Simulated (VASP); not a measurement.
Rb: single point with PBEsol

The system is Rb.

```
Rb
1.0
     0.00000    3.63988    3.58529
     3.63988    0.00000    3.58529
     3.63988    3.63988    0.00000
Rb
1
Direct
  0.00000 0.00000 0.00000
```

This cell differs from its parent crystal: strain +0.000 along x and y, -0.015 along z.

| Item | Value |
| --- | --- |
| Program | VASP 6.6.1 |
| Task | single point |
| Functional | PBEsol |
| Potentials or basis | VASP PAW PBE potentials, release 64 (Rb_sv) |
| Cutoff | 520 eV |
| k mesh | 12 × 12 × 12 |
| Occupations | gaussian, width 0.15 eV |
| Spin | no spin polarisation |

* Pressure: -0.2 GPa
* Band gap on the k mesh: zero (an odd number of electrons rules out a gap without spin polarisation)

Levels at points of the mesh, in eV from the Fermi level:
```
           k point  band 1  band 2  band 3  band 4  band 5  band 6  band 7  band 8  band 9  band 10
(0.00, 0.00, 0.00)  -28.87  -12.92  -12.92  -12.92   -1.91    3.55    3.55    3.60    4.82     4.92
(0.50, 0.00, 0.00)  -28.87  -13.00  -12.93  -12.93    0.15    0.64    3.33    3.41    5.44     5.62
(0.50, 0.50, 0.00)  -28.86  -13.00  -12.95  -12.95    0.69    1.42    1.82    4.29    4.29     4.71
(0.50, 0.00, 0.50)  -28.86  -13.00  -12.95  -12.95    0.64    1.33    1.86    4.37    4.39     4.72
```

Wall time 2.4 min on 1 thread of Intel(R) Xeon(R) Platinum 8488C (Sapphire Rapids), on a shared host, peak memory 0.33 GiB.

Caveat: the cell differs from its parent crystal (strain +0.000 along x and y, -0.015 along z); the PAW data sets were made with another functional, which shifts forces and pressure a little.
